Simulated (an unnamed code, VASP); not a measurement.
Two plane-wave programs on Yb

```
Yb
1.0
     0.00000    4.62100    4.62100
     4.62100    0.00000    4.62100
     4.62100    4.62100    0.00000
Yb
2
Direct
  0.12500 0.12500 0.12500
  0.87500 0.87500 0.87500
```

Alike in both runs: functional BLYP; k mesh 7 × 7 × 7; occupations fermi-dirac, width 0.1 eV; no spin polarisation.

The unnamed code relaxed the structure, and its values are those at the end. VASP's run is a single point on that final structure, the one shown.

|  | VASP | unnamed code |
| --- | --- | --- |
| version | VASP 6.6.1 | unnamed code |
| potentials or method | VASP PAW PBE potentials, release 64 (Yb) | plane waves (420 eV) with PAW, scalar-relativistic |
| plane-wave cutoff (eV) | 520 | 420 |
| valence electrons in the cell | 48 | 48 |

|  | VASP | unnamed code | unnamed code less VASP |
| --- | --- | --- | --- |
| pressure (GPa) | 0.0 | 0.0 | +0.03 |

VASP's potentials were made for PBE, not for BLYP.

Spin-orbit coupling is off throughout.
